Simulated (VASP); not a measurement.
The system is Ca.

```xyz
1
Lattice="0.0000 2.7942 2.7942 2.7942 0.0000 2.7942 2.7942 2.7942 0.0000" Properties=species:S:1:pos:R:3 pbc="T T T"
Ca    0.0000    0.0000    0.0000
```

- Program: VASP 6.6.1
- Task: relaxation of cell and atoms
- Functional: PBE
- Potentials or basis: VASP PAW PBE potentials, release 64 (Ca_sv)
- Cutoff: 500 eV
- k mesh: 6 × 6 × 6
- Occupations: methfessel-paxton, width 0.1 eV
- Spin: no spin polarisation

At the start: pressure -0.7 GPa; volume 43.63 Å³/atom.

Q: Where does the relaxation end?

A: Over 3 steps the energy falls by 4.4 meV/atom and the volume is 41.73 Å³/atom (-4.4 %); space group Fm-3m (No. 225, to 0.1 Å) before and after.

Step by step:
```csv
step,energy change (eV),largest force (eV/Å),pressure (GPa),volume (Å³)
1,0.0000,0.0000,-0.71,43.63
2,-0.0037,0.0000,-0.28,42.43
3,-0.0044,0.0000,-0.01,41.73
```

Final structure:
```
CELL_PARAMETERS angstrom
0.00000 2.75308 2.75308
2.75308 0.00000 2.75308
2.75308 2.75308 0.00000
ATOMIC_POSITIONS crystal
Ca 0.00000 0.00000 0.00000
```

Run time: the PBE cell relaxation behind this took 16 s on one MPI rank of AMD EPYC 7R43 (Zen 3). Command: `mpirun -np 1 vasp_std > vasp.out`. The host was shared with other jobs.
